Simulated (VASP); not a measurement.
A run of VASP 6.6.1 is set up as follows.

Contents of INCAR:

```
SYSTEM = Si11GeN15
ALGO = Normal
EDIFF = 1E-6
ENCUT = 520
GGA = PE
GGA_COMPAT = .False.
ISIF = 2
ISMEAR = -1
ISPIN = 2
LASPH = .True.
LCHARG = .False.
LORBIT = 11
LREAL = .False.
LWAVE = .False.
MAGMOM = 0 0 0 0 0 0 0 0.12 0 0 0 0 0 0.04 0.02 0 0 0 0.01 0 0.05 0.1 0.05 0 0 0.01 0
NBANDS = 90
NELM = 200
NUPDOWN = 1.0
PREC = Accurate
SIGMA = 0.01
```

Contents of KPOINTS:

```
k-points
0
Gamma
  1 1 1
  0 0 0
```

POSCAR

```
Si11GeN15
1.0
    7.6633883300      0.0000000000      0.0000000000
   -3.8316941700      6.6366889800      0.0000000000
    0.0000000000      0.0000000000      5.8522780000
Si N Ge
11 15 1
Direct
    0.2246623097      0.8153107696      0.3742773327
    0.3941475133      0.2203360749      0.1246695731
    0.8202083850      0.5944551586      0.1246741867
    0.1800868836      0.4062985335      0.3729129067
    0.5995247893      0.7763699663      0.3777754577
    0.7725269098      0.1803102426      0.1246765789
    0.2246640061      0.8153107696      0.8750816349
    0.8266036419      0.5801127658      0.6246777750
    0.1800849302      0.4062956706      0.8764443521
    0.5995200606      0.7763675555      0.8715782128
    0.7795751714      0.1985795935      0.6246745284
    0.3385570402      0.6672821362      0.3735425761
    0.6596652981      0.3313498654      0.1246832430
    0.9612255324      0.6567668024      0.3720831444
    0.2916898055      0.9581193302      0.1246796547
    0.6850738927      0.7246294070      0.1246752119
    0.3251613136      0.2937148337      0.3658700082
    0.0333833943      0.3340323777      0.1246767498
    0.7023688996      0.0442975407      0.3820196170
    0.3385565532      0.6672816842      0.8757926401
    0.9612245599      0.6567698160      0.8772700135
    0.2686366171      0.9428859811      0.6246765789
    0.6746954824      0.6977212604      0.6246762372
    0.3251795235      0.2937324630      0.8834764856
    0.0430459854      0.3317652834      0.6246741867
    0.7023617132      0.0442993488      0.8673299525
    0.4251487942      0.2285329333      0.6246651304
```

Potentials or basis: VASP PAW PBE potentials, release 64 (Si, N, Ge_d).

Launch:

```console
$ cat potpaw_PBE.64/Si/POTCAR potpaw_PBE.64/N/POTCAR potpaw_PBE.64/Ge_d/POTCAR > POTCAR
$ mpirun -np 1 vasp_gam > vasp.out
```

Q: Predict the pressure.

A: 1.9 GPa.

Q: What does it give for the largest force?

A: 0.028 eV/Å.

Forces on the atoms (eV/Å):
```
Si  -0.004 -0.006 -0.004
Si   0.006 -0.008  0.001
Si   0.002  0.008  0.001
Si  -0.013 -0.011  0.001
Si   0.007  0.012  0.003
Si   0.006 -0.014  0.000
Si  -0.004 -0.006  0.004
Si  -0.009  0.021  0.000
Si  -0.013 -0.011 -0.002
Si   0.008  0.013 -0.003
Si  -0.003 -0.024  0.000
N   -0.008 -0.002 -0.001
N   -0.014 -0.002  0.000
N    0.001 -0.002 -0.012
N   -0.005  0.008 -0.001
N    0.002 -0.014  0.000
N    0.019  0.000  0.019
N    0.018  0.005  0.000
N    0.004 -0.001 -0.016
N   -0.009 -0.002  0.002
N    0.002 -0.002  0.012
N    0.003  0.020  0.001
N   -0.009  0.009  0.000
N    0.019  0.000 -0.020
N    0.013  0.013  0.001
N    0.005 -0.001  0.016
Ge  -0.023 -0.005  0.001
```

Caveat: the k points lie up to 1.07 Å⁻¹ apart, too coarse for converged energies, forces and pressures; the total moment is fixed, so each spin has its own Fermi level and the state may be an excited one.

Time and hardware: the PBE single point behind this (27 atoms in its input) took 2.2 min of wall time on one MPI rank of Intel Xeon 8481C. The host was shared with other jobs, which can slow a run.
